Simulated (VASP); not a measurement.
# PtS2 in VASP: notebook

The runs below take PtS2 through single point, with PBE+D3(BJ).

Program: VASP 6.6.1. These are calculated values, not measurements. Logs are shortened: lines on timing, memory, paths and dates and some standing lists are left out, and cuts for length are marked.

### 1 The cell of the first run

The cell holds a slab with vacuum, 6 atoms: a = 3.428 Å, b = 3.428 Å, c = 23.169 Å, α = 90.00°, β = 90.00°, γ = 120.00°.

### 2 Single point, PBE+D3(BJ) (layers slid over each other)

The input, INCAR:

```
SYSTEM = PtS2
PREC     = Accurate       ! precision mode
ENCUT    = 400            ! plane-wave cutoff, eV
EDIFF    = 1E-6           ! SCF threshold, eV
ISMEAR   = 0              ! smearing method
SIGMA    = 0.1            ! smearing width, eV
LREAL    = .False.        ! projectors in reciprocal space
LASPH    = .True.         ! aspherical terms in the spheres
NELM     = 120            ! most SCF steps
ALGO     = Normal         ! electronic algorithm
ISIF     = 2              ! what is computed and relaxed
LWAVE    = .False.        ! write WAVECAR
LCHARG   = .True.         ! write CHGCAR
LDIPOL   = .True.       
IDIPOL   = 3            
DIPOL    = 0.5 0.5 0.406
GGA      = PE             ! functional
IVDW     = 12             ! dispersion correction
LELF     = .True.         ! ELF
LVHAR    = .True.       
LVACPOTAV= .True.       
NBANDS   = 31             ! bands
GGA_COMPAT= .False.      
NELMDL   = -8
```

The input, KPOINTS:

```
Automatic mesh
0
Gamma
  12 12 1
  0 0 0
```

The input, POSCAR:

```
PtS2
1.0
    3.4284635896      0.0000000000      0.0000000000
   -1.7142317948      2.9691365645      0.0000000000
    0.0000000000      0.0000000000     23.1690059799
Pt S
2 4
Direct
    0.0000000000      0.0000000000      0.2553951387
    1.3333333333      0.6666666667      0.5564224247
    0.3333333333      0.6666666667      0.3165652854
    0.3333333333      0.6666666667      0.1942249920
    1.0000000000      0.0000000000      0.6175925714
    1.0000000000      0.0000000000      0.4952522780
```

Potentials or basis: VASP PAW PBE potentials, release 64 (Pt, S).

Started as:

```bash
cat potpaw_PBE.64/Pt/POTCAR potpaw_PBE.64/S/POTCAR > POTCAR
mpirun -np 1 vasp_std > vasp.out
```

OUTCAR:

```text
SYSTEM = PtS2
   PREC = Accurate
   ENCUT = 400
   EDIFF = 1E-6
   ISMEAR = 0
   LREAL = .False.
   LASPH = .True.
   NELM = 120
   ISIF = 2
   GGA = PE
   IVDW = 12
   NELMDL = -8
 IVDW          = 12

 ion  position               nearest neighbor table
   1  0.000  0.000  0.255-   3 2.43   4 2.43   3 2.43   4 2.43   3 2.43   4 2.43
   2  0.333  0.667  0.556-   5 2.43   6 2.43   5 2.43   6 2.43   5 2.43   6 2.43
   3  0.333  0.667  0.317-   1 2.43   1 2.43   1 2.43
   4  0.333  0.667  0.194-   1 2.43   1 2.43   1 2.43
   5  0.000  0.000  0.618-   2 2.43   2 2.43   2 2.43
   6  0.000  0.000  0.495-   2 2.43   2 2.43   2 2.43

  LATTYP: Found a hexagonal cell.
 ALAT       =     3.4284635896
 C/A-ratio  =     6.7578392987

  Lattice vectors:

 A1 = (   3.4284635896,   0.0000000000,   0.0000000000)
 A2 = (  -1.7142317948,   2.9691365645,   0.0000000000)
 A3 = (   0.0000000000,   0.0000000000,  23.1690059799)

Analysis of symmetry for initial positions (statically):
=====================================================================
 Subroutine PRICEL returns:
 Original cell was already a primitive cell.

 Routine SETGRP: Setting up the symmetry group for a
 hexagonal supercell.

 Subroutine GETGRP returns: Found 12 space group operations
 (whereof  6 operations were pure point group operations)
 out of a pool of 24 trial point group operations.

The static configuration has the point symmetry C_3v.
 The point group associated with its full space group is D_3d.

Analysis of symmetry for dynamics (positions and initial velocities):
=====================================================================
 Subroutine PRICEL returns:
 Original cell was already a primitive cell.

 Routine SETGRP: Setting up the symmetry group for a
 hexagonal supercell.

 Subroutine GETGRP returns: Found 12 space group operations
 (whereof  6 operations were pure point group operations)
 out of a pool of 24 trial point group operations.

The dynamic configuration has the point symmetry C_3v.
 The point group associated with its full space group is D_3d.

 Subroutine INISYM returns: Found 12 space group operations
 (whereof  6 operations are pure point group operations),
 and found     1 'primitive' translations

----------------------------------------------------------------------------------------

                                     Primitive cell

  volume of cell :     235.8507

  direct lattice vectors                    reciprocal lattice vectors
     3.428463590  0.000000000  0.000000000     0.291675841  0.168399125  0.000000000
    -1.714231795  2.969136564  0.000000000     0.000000000  0.336798250  0.000000000
     0.000000000  0.000000000 23.169005980     0.000000000  0.000000000  0.043161109

  length of vectors
     3.428463590  3.428463590 23.169005980     0.336798250  0.336798250  0.043161109

  position of ions in fractional coordinates (direct lattice)
     0.000000000  0.000000000  0.255395139
     0.333333333  0.666666667  0.556422425
     0.333333333  0.666666667  0.316565285
     0.333333333  0.666666667  0.194224992
     0.000000000  0.000000000  0.617592571
     0.000000000  0.000000000  0.495252278

  ion indices of the primitive-cell ions
   primitive index   ion index
                 1           1
                 2           2
                 3           3
                 4           4
                 5           5
                 6           6

----------------------------------------------------------------------------------------

 KPOINTS: Automatic mesh

Automatic generation of k-mesh.
 Grid dimensions read from file:
 generate k-points for:   12   12    1

 Generating k-lattice:

  Cartesian coordinates                     Fractional coordinates (reciprocal lattice)
     0.024306320  0.014033260  0.000000000     0.083333333  0.000000000  0.000000000
     0.000000000  0.028066521  0.000000000     0.000000000  0.083333333  0.000000000
     0.000000000  0.000000000  0.043161109     0.000000000  0.000000000  1.000000000

  Length of vectors
     0.028066521  0.028066521  0.043161109

  Shift w.r.t. Gamma in fractional coordinates (k-lattice)
     0.000000000  0.000000000  0.000000000

 Subroutine IBZKPT returns following result:
 ===========================================

 Found     19 irreducible k-points:

 Following reciprocal coordinates:
            Coordinates               Weight
  0.000000  0.000000  0.000000      1.000000
  0.083333  0.000000  0.000000      6.000000
  0.166667  0.000000  0.000000      6.000000
  0.250000  0.000000  0.000000      6.000000
  0.333333  0.000000  0.000000      6.000000
  0.416667  0.000000  0.000000      6.000000
[... 11 lines left out ...]
  0.333333  0.250000  0.000000     12.000000
  0.333333  0.333333  0.000000      2.000000
   k-points           NKPTS =     19   k-points in BZ     NKDIM =     19   number of bands    NBANDS=     31
   number of dos      NEDOS =    301   number of ions     NIONS =      6
   total plane-waves  NPLWV =  92160
   dimension x,y,z NGX =    24 NGY =   24 NGZ =  160
   dimension x,y,z NGXF=    48 NGYF=   48 NGZF=  320
   ions per type =               2   4
   NGX,Y,Z   is equivalent  to a cutoff of  11.64, 11.64, 11.48 a.u.
   NGXF,Y,Z  is equivalent  to a cutoff of  23.28, 23.28, 22.96 a.u.
 SYSTEM =  PtS2
   PREC   = accura    normal or accurate (medium, high low for compatibility)
   ISTART =      0    job   : 0-new  1-cont  2-samecut
   ICHARG =      2    charge: 1-file 2-atom 10-const
   ISPIN  =      1    spin polarized calculation?
   LNONCOLLINEAR =      F non collinear calculations
   LSORBIT =      F    spin-orbit coupling
   LASPH  =      T    aspherical Exc in radial PAW
   ENCUT  =  400.0 eV  29.40 Ry    5.42 a.u.   5.59  5.59 37.78*2*pi/ulx,y,z
   NELM   =    120;   NELMIN=  2; NELMDL= -8     # of ELM steps
   EDIFF  = 0.1E-05   stopping-criterion for ELM
   LREAL  =      F    real-space projection
   EDIFFG = 0.1E-04   stopping-criterion for IOM
   NSW    =      0    number of steps for IOM
   IBRION =     -1    ionic relax: 0-MD 1-quasi-New 2-CG
   NFREE  =      0    steps in history (QN), initial steepest desc. (CG)
   ISIF   =      2    stress and relaxation
   ISYM   =      2    0-nonsym 1-usesym 2-fastsym
   POTIM  = 0.5000    time-step for ionic-motion
   TEBEG  =    0.0;   TEEND  =   0.0 temperature during run
   PSTRESS=    0.0 pullay stress
   NELECT =      44.0000    total number of electrons
   NUPDOWN=      -1.0000    fix difference up-down
   EMIN   =  10.00;   EMAX   =-10.00  energy-range for DOS
   EFERMI =   0.00;   METHOD = LEGACY
   ISMEAR =     0;   SIGMA  =   0.10  broadening in eV -4-tet -1-fermi 0-gaus
   EFERMI_NEDOS =   21; number of points for ismear=-14 and -15
   IALGO  =     38    algorithm
   IMIX   =      4    mixing-type and parameters
     AMIX     =   0.40;   BMIX     =  1.00
     AMIX_MAG =   1.60;   BMIX_MAG =  1.00
  volume/ion in A,a.u.               =      39.31       265.27
  Fermi-wavevector in a.u.,A,eV,Ry     =   0.935434  1.767715 11.905609  0.875038
  Thomas-Fermi vector in A             =   2.062341
   LORBIT       =      0    0 simple, 1 ext, 2 COOP (PROOUT), +10 PAW based schemes
   GGA     = PE    functional components
   LHFCALC =     F    Hartree Fock is set to
   AEXX    =    0.0000 exact exchange contribution
   IVDW    =    12    specifies the selected vdW correction
   LEPSILON=     F    determine dielectric tensor
   LRPA    =     F    only Hartree local field effects (RPA)
 non-spin polarized calculation
 Gauss-broadening in eV      SIGMA  =   0.10
  energy-cutoff  :      400.00
  volume of cell :      235.85
 maximum number of plane-waves:      4347
 NGX is ok and might be reduce to    24
   NGX = 11   NGY = 11   NGZ = 75

 dipolmoment           0.000000      0.000000     -0.000160 electrons x Angstroem

 number of electron      44.0000005 magnetization

 dipolmoment           0.000000      0.000000      0.000016 electrons x Angstroem

 Free energy of the ion-electron system (eV)
  ---------------------------------------------------
  ext. energy  EPLUGINS =         0.00000000
  ---------------------------------------------------
  free energy    TOTEN  =       -27.32717524 eV

  energy without entropy =      -27.30821727  energy(sigma->0) =      -27.31769626

 E-fermi :   0.4972     XC(G=0):  -5.7368

 val. band max:        0.4668559035   @ k =   0.1667   0.1667   0.0000
 cond. band min:       0.5018298923   @ k =   0.1667   0.0000   0.0000
 fundamental gap:      0.0349739888
 Fermi energy:         0.4971897236

 k-point     1 :       0.0000    0.0000    0.0000
  band No.  band energies     occupation
      1     -14.7441      2.00000
      2     -14.7343      2.00000
      3     -12.8593      2.00000
      4     -12.8359      2.00000
      5      -6.3295      2.00000
      6      -6.2414      2.00000
[... 23 lines left out ...]
     30       5.4131      0.00000
     31       6.5061      0.00000

 k-point     2 :       0.0833    0.0000    0.0000
  band No.  band energies     occupation
      1     -14.6676      2.00000
      2     -14.6580      2.00000
      3     -12.8306      2.00000
      4     -12.8080      2.00000
      5      -6.2478      2.00000
      6      -6.1610      2.00000
[... 23 lines left out ...]
     30       5.5306      0.00000
     31       6.6179      0.00000

 k-point     3 :       0.1667    0.0000    0.0000
  band No.  band energies     occupation
      1     -14.4504      2.00000
      2     -14.4411      2.00000
      3     -12.7500      2.00000
      4     -12.7297      2.00000
      5      -6.0493      2.00000
      6      -5.9708      2.00000
[... 533 lines left out ...]
     30       6.5509      0.00000
     31       8.4764      0.00000

 k-point    19 :       0.3333    0.3333    0.0000
  band No.  band energies     occupation
      1     -13.1916      2.00000
      2     -13.1915      2.00000
      3     -12.2889      2.00000
      4     -12.2888      2.00000
      5      -6.1997      2.00000
      6      -6.1934      2.00000
[... 23 lines left out ...]
     30       5.9810      0.00000
     31       8.8518      0.00000

------------------------ aborting loop because EDIFF is reached ----------------------------------------

 Edisp (eV)   -1.84090

 E8    (eV) :    -0.7646

  FORCE on cell =-STRESS in cart. coord.  units (eV):
  Direction    XX          YY          ZZ          XY          YZ          ZX
  --------------------------------------------------------------------------------------
  -------------------------------------------------------------------------------------
  Total      -0.32366    -0.32366    -0.96164    -0.00000     0.00000     0.00000
  in kB      -2.19867    -2.19867    -6.53259    -0.00000     0.00000     0.00000
  external pressure =       -3.64 kB  Pullay stress =        0.00 kB

 VOLUME and BASIS-vectors are now :
 -----------------------------------------------------------------------------
  energy-cutoff  :      400.00
  volume of cell :      235.85
      direct lattice vectors                 reciprocal lattice vectors
     3.428463590  0.000000000  0.000000000     0.291675841  0.168399125  0.000000000
    -1.714231795  2.969136564  0.000000000     0.000000000  0.336798250  0.000000000
     0.000000000  0.000000000 23.169005980     0.000000000  0.000000000  0.043161109

 POSITION                                       TOTAL-FORCE (eV/Angst)
 -----------------------------------------------------------------------------------
      0.00000      0.00000      5.91725        -0.000000     -0.000000      0.105769
     -0.00000      1.97942     12.89175         0.000000      0.000000     -0.105769
     -0.00000      1.97942      7.33450         0.000000      0.000000     -0.012027
     -0.00000      1.97942      4.50000         0.000000      0.000000      0.020774
      0.00000      0.00000     14.30901        -0.000000     -0.000000     -0.020774
      0.00000      0.00000     11.47450        -0.000000     -0.000000      0.012027
 -----------------------------------------------------------------------------------
    total drift:                                0.000000     -0.000000      0.000567

  FREE ENERGIE OF THE ION-ELECTRON SYSTEM (eV)
  ---------------------------------------------------
  free  energy   TOTEN  =       -29.1680789626 eV

  energy  without entropy=      -29.1491209956  energy(sigma->0) =      -29.15859998

 vacuum level on the upper side and lower side of the slab         5.682         5.682
```

It took 2.4 min on 1 thread of Intel Xeon 8481C, shared host; peak memory 0.33 GiB.

Results:

```yaml
Free_energy: -29.1681 eV
Largest_force: 0.106 eV/Å
Band_gap_on_the_k_mesh: zero (bands 22 and 23 overlap by 0.66 eV)
Dispersion_energy_per_atom: -0.307 eV
```

Forces on the atoms (eV/Å):
```
Pt   0.000  0.000  0.106
Pt   0.000  0.000 -0.106
S    0.000  0.000 -0.012
S    0.000  0.000  0.021
S    0.000  0.000 -0.021
S    0.000  0.000  0.012
```

Caveat: the cell differs from its parent crystal (layers slid over each other); spin-orbit coupling is left out, which moves the levels of the heavy elements.

### 3 Single point, PBE+D3(BJ)

The input, INCAR:

```
SYSTEM = PtS2
  ALGO = Normal
  DIPOL = 0.5 0.5 0.391
  EDIFF = 1E-6
  ENCUT = 400
  GGA = PE
  GGA_COMPAT = .False.
  IDIPOL = 3
  ISIF = 2
  ISMEAR = 0
  IVDW = 12
  LASPH = .True.
  LCHARG = .True.
  LDIPOL = .True.
  LELF = .True.
  LREAL = .False.
  LVACPOTAV = .True.
  LVHAR = .True.
  LWAVE = .False.
  NBANDS = 31
  NELM = 120
  NELMDL = -8
  PREC = Accurate
  SIGMA = 0.1
```

The input, KPOINTS:

```
k-points
0
Gamma
  12 12 1
  0 0 0
```

The input, POSCAR:

```
PtS2
1.0
    3.4284635896      0.0000000000      0.0000000000
   -1.7142317948      2.9691365645      0.0000000000
    0.0000000000      0.0000000000     23.1690059799
Pt S
2 4
Direct
    0.0000000000      0.0000000000      0.2553951387
    0.6666666667      1.3333333333      0.5270728703
    0.3333333333      0.6666666667      0.3165652854
    0.3333333333      0.6666666667      0.1942249920
    0.3333333333      0.6666666667      0.5882430171
    0.3333333333      0.6666666667      0.4659027236
```

Potentials or basis: VASP PAW PBE potentials, release 64 (Pt, S).

Started as:

```bash
cat potpaw_PBE.64/Pt/POTCAR potpaw_PBE.64/S/POTCAR > POTCAR
mpirun -np 1 vasp_std > vasp.out
```

Wall time 3.8 min (1 thread of Intel Xeon 8481C, shared host); peak memory 0.33 GiB.

The run converged. Its results:

```yaml
Free_energy: -29.2661 eV
Largest_force: 0.343 eV/Å
Band_gap_on_the_k_mesh: zero (bands 22 and 23 overlap by 0.67 eV)
Dispersion_energy_per_atom: -0.320 eV
```

Forces in eV/Å, atoms in the order of the input:
```
Pt   0.000  0.000  0.343
Pt   0.000  0.000 -0.343
S    0.000  0.000 -0.067
S    0.000  0.000 -0.098
S    0.000  0.000  0.098
S    0.000  0.000  0.067
```

Levels at points of the mesh, in eV from the Fermi level:
```csv
k point,band 20,band 21,band 22,band 23,band 24,band 25
"(0.00, 0.00, 0.00)",0.27,0.34,0.34,0.67,0.67,0.72
"(0.50, 0.00, 0.00)",-1.93,-1.62,-1.59,0.90,1.24,1.30
```

Caveat: spin-orbit coupling is left out, which moves the levels of the heavy elements.

### 4 Single point, PBE+D3(BJ)

The input, INCAR:

```
SYSTEM = PtS2
  PREC = Accurate
  ENCUT = 400
  EDIFF = 1E-6
  ISMEAR = 0
  SIGMA = 0.1
  LREAL = .False.
  LASPH = .True.
  NELM = 120
  ALGO = Normal
  ISIF = 2
  LWAVE = .False.
  LCHARG = .False.
  LDIPOL = .True.
  IDIPOL = 3
  DIPOL = 0.5 0.5 0.380
  GGA = PE
  IVDW = 12
  NBANDS = 31
  GGA_COMPAT = .False.
  NELMDL = -8
```

The input, KPOINTS:

```
regular mesh
0
Gamma
  12 12 1
  0 0 0
```

The input, POSCAR:

```
PtS2
1.0
    3.4284635896      0.0000000000      0.0000000000
   -1.7142317948      2.9691365645      0.0000000000
    0.0000000000      0.0000000000     23.1690059799
Pt S
2 4
Direct
    0.0000000000      0.0000000000      0.2553951387
    0.6666666667      1.3333333333      0.5046290935
    0.3333333333      0.6666666667      0.3165652854
    0.3333333333      0.6666666667      0.1942249920
    0.3333333333      0.6666666667      0.5657992402
    0.3333333333      0.6666666667      0.4434589468
```

Started as:

```bash
cat potpaw_PBE.64/Pt/POTCAR potpaw_PBE.64/S/POTCAR > POTCAR
mpirun -np 1 vasp_std > vasp.out
```

Wall time 2 min (1 thread of Intel Xeon 8481C, shared host); peak memory 0.33 GiB.

Results (log left out):

```yaml
Free_energy: -29.3446 eV
Largest_force: 0.318 eV/Å
Band_gap_on_the_k_mesh: zero (bands 22 and 23 overlap by 0.67 eV)
Dispersion_energy_per_atom: -0.336 eV
```

Forces on the atoms (eV/Å):
```
Pt   0.000  0.000  0.318
Pt   0.000  0.000 -0.318
S    0.000  0.000 -0.158
S    0.000  0.000 -0.102
S    0.000  0.000  0.102
S    0.000  0.000  0.158
```

Levels at points of the mesh, in eV from the Fermi level:
```
           k point  band 18  band 19  band 20  band 21  band 22  band 23  band 24  band 25  band 26  band 27
(0.00, 0.00, 0.00)    -0.78     0.17     0.17     0.40     0.40     0.65     0.65     0.78     0.78     3.19
(0.50, 0.00, 0.00)    -2.51    -1.99    -1.83    -1.64    -1.54     0.84     1.22     1.45     1.49     3.08
```

Caveat: spin-orbit coupling is left out, which moves the levels of the heavy elements.

### 5 Overview

```csv
cell,gap on the mesh (eV),largest force (eV/Å)
"as given, atomic positions A",none,0.11
"as given, atomic positions B",none,0.34
"as given, atomic positions C",none,0.32
```

Alike in all rows: task single point; level PBE+D3(BJ); potentials or basis VASP PAW PBE potentials, release 64 (Pt, S); no spin polarisation; k mesh 12 × 12 × 1; cutoff (eV) 400; smearing gaussian 0.1 eV.

Caveats: spin-orbit coupling is left out, which moves the levels of the heavy elements.

Absolute energies hang on the potentials; compare differences alone.

The gap in the log of VASP goes by the Fermi energy; the results here count the filled bands.